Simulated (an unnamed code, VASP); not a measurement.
# One calculation of PbSe, two programs

```xyz
2
Lattice="-2.1984 2.1984 3.1091 2.1984 -2.1984 3.1091 2.1984 2.1984 -3.1091" Properties=species:S:1:pos:R:3 pbc="T T T"
Pb    0.0000    0.0000    0.7600
Se    0.0000    0.0000    3.8766
```

Alike in both runs: task relaxation of cell and atoms; functional PBE; k mesh 12 × 12 × 12; no spin polarisation.

```csv
,VASP,unnamed code
version,VASP 6.6.1,unnamed code
potentials or method,"VASP PAW PBE potentials, release 64 (Pb_d, Se)","scalar-relativistic, plane waves, PAW"
plane-wave cutoff (eV),500,420
occupations,"gaussian, width 0.01 eV",fixed
valence electrons in the cell,20,30
```

|  | VASP | unnamed code | unnamed code less VASP |
| --- | --- | --- | --- |
| gap on the k mesh at the Fermi level, each at its own relaxed structure (eV) | 0.44 | 0.43 | -0.004 |
| relaxed volume (Å³/atom) | 30.04 | 30.06 | +0.014 |
| relaxed length of the cell vector where the two differ most in proportion (Å) | 4.396 | 4.397 | +0.0006 |

VASP's potentials hold 20 valence electrons a cell and the unnamed code's 30, so a difference there can come from the potentials and not from the codes.

Spin-orbit coupling is off throughout.

How long it took:

- unnamed code: 80 s of wall time on 1 thread of an Arm Neoverse V1, started by `dft run input.yaml --threads 1 --pin off --max-ram 2560MiB --backend cpu --events-out ev --progress --plain --runs-dir out`.

Each run was timed once on a host shared with other jobs, which can slow it. The unnamed code's time covers its whole relaxation, of 4 steps. The unnamed code was a development build.
